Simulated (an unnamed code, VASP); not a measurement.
# One calculation of Na2IBr, two programs

INCAR

```
PREC = Accurate
ENCUT = 520
EDIFF = 1E-6
ISMEAR = 0
SIGMA = 0.01
LREAL = F
LASPH = T
NELM = 100
ALGO = Normal
ISIF = 2
LWAVE = F
LCHARG = F
GGA = PE
NBANDS = 22
```

File KPOINTS:

```
regular mesh
0
Gamma
  6 6 6
```

Contents of POSCAR:

```
Na2IBr
1.0
    2.2224525624      1.2831335852      7.2543413308
   -2.2224525624      1.2831335852      7.2543413308
    0.0000000000     -2.5662671704      7.2543413308
Br I Na
1 1 2
Direct
    1.0000000000      0.0000000000      0.0000000000
    0.5000000000      0.5000000000      0.5000000000
    0.2559007394      0.2559007394      0.2559007394
    0.7440992606      0.7440992606      0.7440992606
```

Input for the unnamed code:

```yaml
crystal:
  lattice:
    - [2.2224525624, 1.2831335852, 7.2543413308]
    - [-2.2224525624, 1.2831335852, 7.2543413308]
    - [0.0, -2.5662671704, 7.2543413308]
  atoms:
    - { symbol: Br, position: [1.0, 0.0, 0.0] }
    - { symbol: I, position: [0.5, 0.5, 0.5] }
    - { symbol: Na, position: [0.2559007394, 0.2559007394, 0.2559007394] }
    - { symbol: Na, position: [0.7440992606, 0.7440992606, 0.7440992606] }
kpoints:
  mp_grid: { grid: [6, 6, 6] }
hamiltonian:
  xc: pbe
scf:
  occupations: { method: fixed }
  n_extra_bands: 5
output:
  forces: true
  stress: true
  eigenvalues: true
```

Alike in both runs: task single point; functional PBE; k mesh 6 × 6 × 6; no spin polarisation.

```csv
,VASP,unnamed code
version,VASP 6.6.1,unnamed code
potentials or method,"VASP PAW PBE potentials, release 64 (Br, I, Na_pv)","plane waves, PAW"
plane-wave cutoff (eV),520,420
occupations,"gaussian, width 0.01 eV",fixed
valence electrons in the cell,28,42
```

VASP gave:

```
gap on the k mesh at the Fermi level (eV) : 3.27
pressure (GPa)                            : 0.0
```

**Question.** Estimate the unnamed code's values.

**Answer.** gap on the k mesh at the Fermi level (eV): 3.28; pressure (GPa): 0.0.

VASP's potentials hold 28 valence electrons a cell and the unnamed code's 42, so a difference there can come from the potentials and not from the codes.

Spin-orbit coupling is off throughout.

Run times:

- unnamed code: 7.7 s of wall time on 2 threads of an Arm Neoverse V2, started by `dft run input.yaml --threads 2 --pin off --max-ram 2764MiB --backend cpu --events-out ev --progress --plain --runs-dir out`.

Each time is that of a single run on a shared host, so it is rough. A time includes anything else that the run computed. The unnamed code was a development build. These times show the scale of the cost.
